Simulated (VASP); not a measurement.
Input of a VASP 6.6.1 run:

File INCAR:

```
ALGO = Normal
EDIFF = 1E-7
ENCUT = 520
GGA = PS
ISIF = 2
ISMEAR = 0
LASPH = True
LCHARG = False
LREAL = False
LWAVE = False
NBANDS = 16
NELM = 80
PREC = Accurate
SIGMA = 0.1
```

KPOINTS

```
k-points
0
Gamma
  12 12 8
```

Contents of POSCAR:

```
Te
1.0
    4.1855159022      0.0000000000      0.0000000000
   -2.0927579511      3.6247630992      0.0000000000
    0.0000000000      0.0000000000      5.9555568784
Te
3
Direct
    0.2946361553      0.0000000000      0.3333333333
    0.0000000000      0.2946361553      0.6666666667
    0.7053638447      0.7053638447      0.0000000000
```

Potentials or basis: VASP PAW PBE potentials, release 64 (Te).

The run is started by

```console
$ cat potpaw_PBE.64/Te/POTCAR > POTCAR
$ mpirun -np 1 vasp_std > vasp.out
```

(1) Predict the largest force.

(2) Estimate the band gap on the k mesh.

(3) Predict the pressure.

## Answers

(1) 0.017 eV/Å.

(2) zero (filled and empty bands touch).

(3) 2.6 GPa.

Caveat: the PAW data sets were made with another functional, which shifts forces and pressure a little; spin-orbit coupling is left out, which moves the levels of the heavy elements.

Run time: the PBEsol single point behind this (3 atoms in its input) took 61 s (wall time) on one MPI rank of Intel Xeon 6975P-C (Granite Rapids). The host was shared with other jobs, which can slow a run.
